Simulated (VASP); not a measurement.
Ga3B2As:

```
CELL_PARAMETERS angstrom
5.97004 0.00000 0.00000
-2.98502 5.17021 0.00000
0.00000 0.00000 3.00634
ATOMIC_POSITIONS crystal
Ga 0.50000 0.50000 0.50000
Ga 0.50000 0.00000 0.50000
Ga 0.00000 0.50000 0.50000
B 0.66667 0.33333 0.00000
B 0.33333 0.66667 0.00000
As 0.00000 0.00000 0.00000
```

The cell was generated, and may not be a known phase.

| Item | Value |
| --- | --- |
| Program | VASP 6.6.1 |
| Task | relaxation of cell and atoms |
| Functional | PBE |
| Potentials or basis | VASP PAW PBE potentials, release 64 (Ga_d, B, As) |
| Cutoff | 600 eV |
| k mesh | 3 × 3 × 6 |
| Occupations | gaussian, width 0.1 eV |
| Spin | no spin polarisation |

At the start: pressure -0.9 GPa; volume 15.47 Å³/atom.

How do energy, volume and symmetry change on relaxing?

Over 11 steps the energy falls by 120.4 meV/atom and the volume is 15.73 Å³/atom (+1.7 %); space group P6/mmm (No. 191, to 0.1 Å) before and after.

The path:
```csv
step,energy change (eV),largest force (eV/Å),pressure (GPa),volume (Å³)
1,0.0000,0.0000,-0.86,92.79
2,-0.4308,0.0000,0.67,91.45
3,-0.5651,0.0000,2.48,90.33
4,-0.1970,0.0000,10.92,87.48
5,-0.6361,0.0000,3.92,89.72
6,-0.6415,0.0000,5.33,89.20
7,-0.6461,0.0000,4.91,89.35
8,-0.6940,0.0000,-1.04,96.35
9,-0.7158,0.0000,0.83,93.76
10,-0.7199,0.0000,-0.51,94.75
11,-0.7226,0.0000,0.03,94.37
```

Final structure:
```xyz
6
Lattice="6.4308 0.0000 0.0000 -3.2154 5.5692 0.0000 0.0000 0.0000 2.6348" Properties=species:S:1:pos:R:3 pbc="T T T"
Ga    1.6077    2.7846    1.3174
Ga    0.0000    5.5692    1.3174
Ga   -1.6077    2.7846    1.3174
B     3.2154    1.8564    0.0000
B     0.0000    3.7128    0.0000
As    0.0000    0.0000    0.0000
```

Caveat: the k points lie up to 0.40 Å⁻¹ apart in the final cell, too coarse for converged energies and pressures of a metal.

Time and hardware: the PBE cell relaxation behind this (6 atoms in its input) took 5.3 min on one MPI rank of Intel Xeon Platinum 8488C (Sapphire Rapids). Command: `mpirun -np 1 vasp_std > vasp.out`. The host was shared with other jobs.
